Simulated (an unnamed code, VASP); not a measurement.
One calculation of NaI, two programs

```
Na I
1.0
     0.00000    3.62851    3.62851
     3.62851    0.00000    3.62851
     3.62851    3.62851    0.00000
Na I
1 1
Cartesian
  0.0000 0.0000 0.0000
  1.8143 1.8143 1.8143
```

Change from the starting cell: volume scaled by 1.04.

Alike in both runs: task single point; functional PBE; k mesh 10 × 10 × 10; occupations fermi-dirac, width 0.05 eV; no spin polarisation.

```csv
,VASP,unnamed code
version,VASP 6.6.1,unnamed code
potentials or method,"VASP PAW PBE potentials, release 64 (Na_pv, I), cutoff 520 eV","all-electron LAPW, scalar-relativistic"
```

|  | VASP | unnamed code | unnamed code less VASP |
| --- | --- | --- | --- |
| gap on the k mesh at the Fermi level (eV) | 3.70 | 3.71 | +0.003 |
| pressure (GPa) | -0.4 | -0.4 | 0.00 |

The unnamed code ran all-electron here, and VASP with PAW potentials.

Neither program's run includes spin-orbit coupling.
